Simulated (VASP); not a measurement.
# SiTe7 (Fm-3m) in VASP: notebook, part 2 of 2

VASP 6.6.1. The steps go on from the part before.

## (3) Single point, PBE

This run uses another cell than the first one, of 44.78 Å³/atom.

INCAR

```
ALGO     = Normal         # electronic algorithm
EDIFF    = 1E-6           # SCF threshold, eV
ENCUT    = 500            # plane-wave cutoff, eV
GGA      = PE             # functional
GGA_COMPAT= False        
ISIF     = 2              # what is computed and relaxed
ISMEAR   = 0              # smearing method
LASPH    = True           # aspherical terms in the spheres
LCHARG   = False          # write CHGCAR
LREAL    = False          # projectors in reciprocal space
LWAVE    = False          # write WAVECAR
NBANDS   = 33             # bands
NELM     = 120            # most SCF steps
PREC     = Accurate       # precision mode
SIGMA    = 0.2            # smearing width, eV
```

KPOINTS

```
k-points
0
Gamma
  3 3 3
```

POSCAR

```
SiTe7
1.0
    0.0000000000      5.6369018403      5.6369018403
    5.6369018403      0.0000000000      5.6369018403
    5.6369018403      5.6369018403      0.0000000000
Si Te
1 7
Direct
    0.5000000000      0.5000000000      0.5000000000
    0.7334306417      0.2665693583      0.2665693583
    0.2665693583      0.7334306417      0.7334306417
    0.2665693583      0.7334306417      0.2665693583
    0.7334306417      0.2665693583      0.7334306417
    0.2665693583      0.2665693583      0.7334306417
    0.7334306417      0.7334306417      0.2665693583
    0.0000000000      0.0000000000      0.0000000000
```

Potentials or basis: VASP PAW PBE potentials, release 64 (Si, Te).

The run is started by

```bash
$ cat potpaw_PBE.64/Si/POTCAR potpaw_PBE.64/Te/POTCAR > POTCAR
$ mpirun -np 1 vasp_std > vasp.out
```

OUTCAR:

```text
EDIFF = 1E-6
   ENCUT = 500
   GGA = PE
   ISIF = 2
   ISMEAR = 0
   LASPH = True
   LREAL = False
   NELM = 120
   PREC = Accurate

 ion  position               nearest neighbor table
   1  0.500  0.500  0.500-   2 2.63   3 2.63   4 2.63   5 2.63   6 2.63   7 2.63
   2  0.733  0.267  0.267-   1 2.63   8 3.01
   3  0.267  0.733  0.733-   1 2.63   8 3.01
   4  0.267  0.733  0.267-   1 2.63   8 3.01
   5  0.733  0.267  0.733-   1 2.63   8 3.01
   6  0.267  0.267  0.733-   1 2.63   8 3.01
   7  0.733  0.733  0.267-   1 2.63   8 3.01
   8  0.000  0.000  0.000-   2 3.01   3 3.01   4 3.01   5 3.01   6 3.01   7 3.01

  LATTYP: Found a face centered cubic cell.
 ALAT       =    11.2738036806

  Lattice vectors:

 A1 = (   0.0000000000,   5.6369018403,   5.6369018403)
 A2 = (   5.6369018403,   0.0000000000,   5.6369018403)
 A3 = (   5.6369018403,   5.6369018403,   0.0000000000)

Analysis of symmetry for initial positions (statically):
=====================================================================
 Subroutine PRICEL returns:
 Original cell was already a primitive cell.

 Routine SETGRP: Setting up the symmetry group for a
 face centered cubic supercell.

 Subroutine GETGRP returns: Found 48 space group operations
 (whereof 48 operations were pure point group operations)
 out of a pool of 48 trial point group operations.

The static configuration has the point symmetry O_h .

Analysis of symmetry for dynamics (positions and initial velocities):
=====================================================================
 Subroutine PRICEL returns:
 Original cell was already a primitive cell.

 Routine SETGRP: Setting up the symmetry group for a
 face centered cubic supercell.

 Subroutine GETGRP returns: Found 48 space group operations
 (whereof 48 operations were pure point group operations)
 out of a pool of 48 trial point group operations.

The dynamic configuration has the point symmetry O_h .

 Subroutine INISYM returns: Found 48 space group operations
 (whereof 48 operations are pure point group operations),
 and found     1 'primitive' translations

----------------------------------------------------------------------------------------

                                     Primitive cell

  volume of cell :     358.2213

  direct lattice vectors                    reciprocal lattice vectors
     0.000000000  5.636901840  5.636901840    -0.088701208  0.088701208  0.088701208
     5.636901840  0.000000000  5.636901840     0.088701208 -0.088701208  0.088701208
     5.636901840  5.636901840  0.000000000     0.088701208  0.088701208 -0.088701208

  length of vectors
     7.971783032  7.971783032  7.971783032     0.153634998  0.153634998  0.153634998

  position of ions in fractional coordinates (direct lattice)
     0.500000000  0.500000000  0.500000000
     0.733430642  0.266569358  0.266569358
     0.266569358  0.733430642  0.733430642
     0.266569358  0.733430642  0.266569358
[... 35 lines left out ...]
     0.000000000  0.000000000  0.000000000

 Subroutine IBZKPT returns following result:
 ===========================================

 Found      4 irreducible k-points:

 Following reciprocal coordinates:
            Coordinates               Weight
  0.000000  0.000000  0.000000      1.000000
  0.333333  0.000000  0.000000      8.000000
  0.333333  0.333333  0.000000      6.000000
 -0.333333  0.333333  0.000000     12.000000
   k-points           NKPTS =      4   k-points in BZ     NKDIM =      4   number of bands    NBANDS=     33
   number of dos      NEDOS =    301   number of ions     NIONS =      8
   total plane-waves  NPLWV = 216000
   dimension x,y,z NGX =    60 NGY =   60 NGZ =   60
   dimension x,y,z NGXF=   120 NGYF=  120 NGZF=  120
   ions per type =               1   7
   NGX,Y,Z   is equivalent  to a cutoff of  12.51, 12.51, 12.51 a.u.
   NGXF,Y,Z  is equivalent  to a cutoff of  25.03, 25.03, 25.03 a.u.
 SYSTEM =  unknown system
   PREC   = accura    normal or accurate (medium, high low for compatibility)
   ISTART =      0    job   : 0-new  1-cont  2-samecut
   ICHARG =      2    charge: 1-file 2-atom 10-const
   ISPIN  =      1    spin polarized calculation?
   LNONCOLLINEAR =      F non collinear calculations
   LSORBIT =      F    spin-orbit coupling
   LASPH  =      T    aspherical Exc in radial PAW
   ENCUT  =  500.0 eV  36.75 Ry    6.06 a.u.  14.53 14.53 14.53*2*pi/ulx,y,z
   NELM   =    120;   NELMIN=  2; NELMDL= -5     # of ELM steps
   EDIFF  = 0.1E-05   stopping-criterion for ELM
   LREAL  =      F    real-space projection
   EDIFFG = 0.1E-04   stopping-criterion for IOM
   NSW    =      0    number of steps for IOM
   IBRION =     -1    ionic relax: 0-MD 1-quasi-New 2-CG
   NFREE  =      0    steps in history (QN), initial steepest desc. (CG)
   ISIF   =      2    stress and relaxation
   ISYM   =      2    0-nonsym 1-usesym 2-fastsym
   POTIM  = 0.5000    time-step for ionic-motion
   TEBEG  =    0.0;   TEEND  =   0.0 temperature during run
   PSTRESS=    0.0 pullay stress
   NELECT =      46.0000    total number of electrons
   NUPDOWN=      -1.0000    fix difference up-down
   EMIN   =  10.00;   EMAX   =-10.00  energy-range for DOS
   EFERMI =   0.00;   METHOD = LEGACY
   ISMEAR =     0;   SIGMA  =   0.20  broadening in eV -4-tet -1-fermi 0-gaus
   EFERMI_NEDOS =   21; number of points for ismear=-14 and -15
   IALGO  =     38    algorithm
   IMIX   =      4    mixing-type and parameters
     AMIX     =   0.40;   BMIX     =  1.00
     AMIX_MAG =   1.60;   BMIX_MAG =  1.00
  volume/ion in A,a.u.               =      44.78       302.17
  Fermi-wavevector in a.u.,A,eV,Ry     =   0.825931  1.560783  9.281372  0.682162
  Thomas-Fermi vector in A             =   1.937875
   LORBIT       =      0    0 simple, 1 ext, 2 COOP (PROOUT), +10 PAW based schemes
   GGA     = PE    functional components
   LHFCALC =     F    Hartree Fock is set to
   AEXX    =    0.0000 exact exchange contribution
   IVDW    =     0    specifies the selected vdW correction
   LEPSILON=     F    determine dielectric tensor
   LRPA    =     F    only Hartree local field effects (RPA)
 non-spin polarized calculation
 Gauss-broadening in eV      SIGMA  =   0.20
  energy-cutoff  :      500.00
  volume of cell :      358.22
 maximum number of plane-waves:      9185
 NGX is ok and might be reduce to    60

 number of electron      46.0000000 magnetization

 Free energy of the ion-electron system (eV)
  ---------------------------------------------------
  ext. energy  EPLUGINS =         0.00000000
  ---------------------------------------------------
  free energy    TOTEN  =       -22.88943617 eV

  energy without entropy =      -22.67114693  energy(sigma->0) =      -22.78029155

 E-fermi :   2.2226     XC(G=0):  -7.3791

 val. band max:        2.2103085637   @ k =   0.0000   0.0000   0.0000
 cond. band min:       2.3291242820   @ k =  -0.3333   0.3333   0.0000
 fundamental gap:      0.1188157183
 Fermi energy:         2.2226095960

 k-point     1 :       0.0000    0.0000    0.0000
  band No.  band energies     occupation
      1     -10.6008      2.00000
      2      -8.9465      2.00000
      3      -8.3691      2.00000
      4      -8.3691      2.00000
      5      -8.3691      2.00000
      6      -7.6343      2.00000
[... 133 lines left out ...]
     32       7.8914      0.00000
     33       7.9245      0.00000

------------------------ aborting loop because EDIFF is reached ----------------------------------------

  FORCE on cell =-STRESS in cart. coord.  units (eV):
  Direction    XX          YY          ZZ          XY          YZ          ZX
  --------------------------------------------------------------------------------------
  -------------------------------------------------------------------------------------
  Total        0.0218672      0.0218672      0.0218672     -0.0000000      0.0000000     -0.0000000
  in kB        0.0978030      0.0978030      0.0978030     -0.0000000      0.0000000     -0.0000000
  external PRESSURE =       0.0978030 kB  Pullay stress =       0.0000000 kB

 VOLUME and BASIS-vectors are now :
 -----------------------------------------------------------------------------
  energy-cutoff  :      500.00
  volume of cell :      358.22
      direct lattice vectors                 reciprocal lattice vectors
     0.000000000  5.636901840  5.636901840    -0.088701208  0.088701208  0.088701208
     5.636901840  0.000000000  5.636901840     0.088701208 -0.088701208  0.088701208
     5.636901840  5.636901840  0.000000000     0.088701208  0.088701208 -0.088701208

 POSITION                                       TOTAL-FORCE (eV/Angst)
 -----------------------------------------------------------------------------------
      5.63690      5.63690      5.63690         0.000000     -0.000000      0.000000
      3.00525      5.63690      5.63690         0.047112     -0.000000      0.000000
      8.26855      5.63690      5.63690        -0.047112     -0.000000      0.000000
      5.63690      3.00525      5.63690         0.000000      0.047112      0.000000
      5.63690      8.26855      5.63690         0.000000     -0.047112      0.000000
      5.63690      5.63690      3.00525         0.000000     -0.000000      0.047112
      5.63690      5.63690      8.26855         0.000000     -0.000000     -0.047112
      0.00000      0.00000      0.00000         0.000000     -0.000000     -0.000000
 -----------------------------------------------------------------------------------
    total drift:                                0.000000      0.000000      0.000000

  FREE ENERGIE OF THE ION-ELECTRON SYSTEM (eV)
  ---------------------------------------------------
  free  energy   TOTEN  =       -22.8894361687 eV

  energy  without entropy=      -22.6711469339  energy(sigma->0) =      -22.78029155
```

It took 56 s on 1 thread of Intel Xeon 8481C, shared host; peak memory 0.48 GiB.

Results:

* Free energy: -22.8894 eV
* Pressure: 0.0 GPa
* Largest force: 0.047 eV/Å
* Band gap on the k mesh: zero (bands 23 and 24 overlap by 0.22 eV)

Forces on the atoms (eV/Å):
```
Si   0.000  0.000  0.000
Te   0.047  0.000  0.000
Te  -0.047  0.000  0.000
Te   0.000  0.047  0.000
Te   0.000 -0.047  0.000
Te   0.000  0.000  0.047
Te   0.000  0.000 -0.047
Te   0.000  0.000  0.000
```

Levels at points of the mesh, in eV from the Fermi level:
```
           k point  band 20  band 21  band 22  band 23  band 24  band 25  band 26  band 27
(0.00, 0.00, 0.00)    -0.37    -0.37    -0.37    -0.01    -0.01    -0.01     0.94     0.94
```

Caveat: spin-orbit coupling is left out, which moves the levels of the heavy elements.

## (4) Relaxation of cell and atoms, PBE

This run uses another cell than the first one, of 30.51 Å³/atom.

INCAR

```
SYSTEM = SiTe7
  ALGO = Normal
  EDIFF = 1E-7
  EDIFFG = -0.08
  ENCUT = 500
  GGA = PE
  GGA_COMPAT = .False.
  IBRION = 2
  ISIF = 3
  ISMEAR = 0
  LASPH = .True.
  LCHARG = .False.
  LREAL = .False.
  LWAVE = .False.
  NELM = 120
  NELMIN = 4
  NSW = 36
  PREC = Accurate
  SIGMA = 0.2
```

KPOINTS

```
k-points
0
Gamma
  3 3 3
  0 0 0
```

POSCAR

```
SiTe7
1.0
    0.0000000000      4.9603792800      4.9603792800
    4.9603792800      0.0000000000      4.9603792800
    4.9603792800      4.9603792800      0.0000000000
Si Te
1 7
Direct
    0.0000000000      0.0000000000      0.0000000000
    0.0000000000      0.0000000000      0.5000000000
    0.5000000000      0.0000000000      0.5000000000
    0.0000000000      0.5000000000      0.5000000000
    0.5000000000      0.5000000000      0.0000000000
    0.0000000000      0.5000000000      0.0000000000
    0.5000000000      0.0000000000      0.0000000000
    0.5000000000      0.5000000000      0.5000000000
```

The run is started by

```bash
$ cat potpaw_PBE.64/Si/POTCAR potpaw_PBE.64/Te/POTCAR > POTCAR
$ mpirun -np 1 vasp_std > vasp.out
```

It took 3.5 min on 1 thread of Intel Xeon 8481C, shared host; peak memory 0.42 GiB.

Results (log left out):

```yaml
Free_energy: -23.1690 eV
Relaxed_volume: 27.39 Å³/atom
Relaxed_cell: a = 6.767 Å, b = 6.767 Å, c = 6.767 Å, α = 60.00°, β = 60.00°, γ = 60.00°
Space_group_after_relaxing_to_0.1_Å: Fm-3m (No. 225)
Energy_gained_by_relaxing: 48.0 meV/atom
Ionic_steps: 3
Pressure_after_relaxing: 0.0 GPa
Band_gap_on_the_k_mesh: zero (bands 23 and 24 overlap by 1.90 eV)
```

The path:
| step | energy change (eV) | largest force (eV/Å) | pressure (GPa) | volume (Å³) |
| --- | --- | --- | --- | --- |
| 1 | 0.0000 | 0.0000 | -4.45 | 244.10 |
| 2 | -0.3729 | 0.0000 | 0.98 | 215.39 |
| 3 | -0.3843 | 0.0000 | 0.01 | 219.15 |

Final structure:
```
CELL_PARAMETERS angstrom
0.00000 4.78521 4.78521
4.78521 0.00000 4.78521
4.78521 4.78521 0.00000
ATOMIC_POSITIONS crystal
Si 0.00000 0.00000 0.00000
Te 0.00000 0.00000 0.50000
Te 0.50000 0.00000 0.50000
Te 0.00000 0.50000 0.50000
Te 0.50000 0.50000 0.00000
Te 0.00000 0.50000 0.00000
Te 0.50000 0.00000 0.00000
Te 0.50000 0.50000 0.50000
```

Levels at points of the mesh, in eV from the Fermi level:
```tsv
k point	band 20	band 21	band 22	band 23	band 24	band 25	band 26	band 27
(0.00, 0.00, 0.00)	-0.41	-0.41	1.87	1.87	1.95	1.95	1.95	2.42
```

Caveat: the k points lie up to 0.38 Å⁻¹ apart in the final cell, too coarse for converged energies and pressures of a metal; spin-orbit coupling is left out, which moves the levels of the heavy elements.

## (5) Summary

| task | cell | gap on the mesh (eV) | pressure (GPa) | relaxed volume (Å³/atom) |
| --- | --- | --- | --- | --- |
| relaxation of cell and atoms | relaxed from a = 7.022 Å, angles 60.0°, 8 atoms, atomic positions A | none | 0.0 | 27.39 |
| single point | a = 7.972 Å, angles 60.0°, 8 atoms, atomic positions B | none | 0.0 | - |
| relaxation of cell and atoms | relaxed from a = 7.015 Å, angles 60.0°, 8 atoms, atomic positions A | none | 0.0 | 27.39 |

Alike in all rows: level PBE; potentials or basis VASP PAW PBE potentials, release 64 (Si, Te); no spin polarisation; k mesh 3 × 3 × 3; cutoff (eV) 500; smearing gaussian 0.2 eV.

Caveats: some runs use coarse meshes; spin-orbit coupling is left out, which moves the levels of the heavy elements.

Absolute energies hang on the potentials; compare differences alone.

The gap in the log of VASP goes by the Fermi energy; the results here count the filled bands.